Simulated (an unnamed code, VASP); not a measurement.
## One calculation of W12CO, two programs

INCAR

```
ALGO     = Normal         # electronic algorithm
DIPOL    = 0.5 0.5 0.305
EDIFF    = 1E-7           # SCF threshold, eV
ENCUT    = 520            # plane-wave cutoff, eV
GGA      = PE             # functional
IDIPOL   = 3            
ISIF     = 2              # what is computed and relaxed
ISMEAR   = 0              # smearing method
IVDW     = 12             # dispersion correction
LASPH    = T              # aspherical terms in the spheres
LCHARG   = F              # write CHGCAR
LDIPOL   = T            
LREAL    = F              # projectors in reciprocal space
LWAVE    = F              # write WAVECAR
NBANDS   = 102            # bands
NELM     = 60             # most SCF steps
PREC     = Accurate       # precision mode
SIGMA    = 0.1            # smearing width, eV
```

KPOINTS

```
k-points
0
Gamma
  5 5 1
```

File POSCAR:

```
W12CO
1.0
    5.4724694858      0.0000000000      0.0000000000
   -1.8241564953      5.1594937110      0.0000000000
    0.0000000000      0.0000000000     23.4132206217
W O C
12 1 1
Direct
    0.2500000000      0.2500000000      0.1708436470
    0.2500000000      0.7500000000      0.1708436470
    0.7500000000      0.2500000000      0.1708436470
    0.7500000000      0.7500000000      0.1708436470
    0.0000000000      0.0000000000      0.2640140555
    0.0000000000      0.5000000000      0.2640140555
    0.5000000000      0.0000000000      0.2640140555
    0.5000000000      0.5000000000      0.2640140555
    0.2500000000      0.2500000000      0.3572007780
    0.2500000000      0.7500000000      0.3572007780
    0.7500000000      0.2500000000      0.3572007780
    0.7500000000      0.7500000000      0.3572007780
    0.3333333333      0.6666666667      0.5237733339
    0.3333333333      0.6666666667      0.5728908824
```

Input for the unnamed code:

```yaml
crystal:
  lattice:
    - [5.4724694858, 0.0, 0.0]
    - [-1.8241564953, 5.159493711, 0.0]
    - [0.0, 0.0, 23.4132206217]
  atoms:
    - { symbol: W, position: [0.25, 0.25, 0.170843647] }
    - { symbol: W, position: [0.25, 0.75, 0.170843647] }
    - { symbol: W, position: [0.75, 0.25, 0.170843647] }
    - { symbol: W, position: [0.75, 0.75, 0.170843647] }
    - { symbol: W, position: [0.0, 0.0, 0.2640140555] }
    - { symbol: W, position: [0.0, 0.5, 0.2640140555] }
    - { symbol: W, position: [0.5, 0.0, 0.2640140555] }
    - { symbol: W, position: [0.5, 0.5, 0.2640140555] }
    - { symbol: W, position: [0.25, 0.25, 0.357200778] }
    - { symbol: W, position: [0.25, 0.75, 0.357200778] }
    - { symbol: W, position: [0.75, 0.25, 0.357200778] }
    - { symbol: W, position: [0.75, 0.75, 0.357200778] }
    - { symbol: O, position: [0.3333333333, 0.6666666667, 0.5237733339] }
    - { symbol: C, position: [0.3333333333, 0.6666666667, 0.5728908824] }
basis:
  ecutwfc: 420
kpoints:
  mp_grid: { grid: [5, 5, 1] }
hamiltonian:
  xc: pbe
  pseudopotentials: { kind: paw, paw: { folder: soft_1 } }
  dispersion: d3bj
scf:
  occupations: { method: gaussian, width: 0.1 }
output:
  forces: true
  eigenvalues: true
efield:
  axis: 3
  dipole_correction: true
  ramp_width: 0.04
```

Alike in both runs: task single point; functional PBE; dispersion D3(BJ); k mesh 5 × 5 × 1; occupations gaussian, width 0.1 eV; no spin polarisation.

|  | VASP | unnamed code |
| --- | --- | --- |
| version | VASP 6.6.1 | unnamed code |
| potentials or method | VASP PAW PBE potentials, release 64 (W_sv, O, C) | scalar-relativistic, plane waves, PAW |
| plane-wave cutoff (eV) | 520 | 420 |
| valence electrons in the cell | 178 | 178 |

The unnamed code gave:

| Item | Value |
| --- | --- |
| gap on the k mesh at the Fermi level (eV) | none |
| rms of the force components (eV/Å) | 0.334 |

Which values does VASP return?

gap on the k mesh at the Fermi level (eV): none; rms of the force components (eV/Å): 0.157.

Atom by atom the forces differ by 0.178 eV/Å (rms over components). A gap of «none» marks a metal or a gap that the smearing closes. One of these differences is far larger than is usual between the two programs; its cause wasn't traced.

Spin-orbit coupling is off throughout.

How long it took:

|  | unnamed code | VASP |
| --- | --- | --- |
| wall time | 9 s | not given |
| run on | 4 threads | 1 core |
| processor | Intel Xeon 6975P-C (Granite Rapids) | Intel Xeon 8481C |
| launch command | `dft run input.yaml --threads 4 --pin off --max-ram 12288MiB --backend cpu --events-out ev --progress --plain --runs-dir out` | `mpirun -np 1 vasp_std > vasp.out` |

Each run was timed once on a shared host, so it is rough. A time includes anything else that the run computed. The unnamed code was a development build.
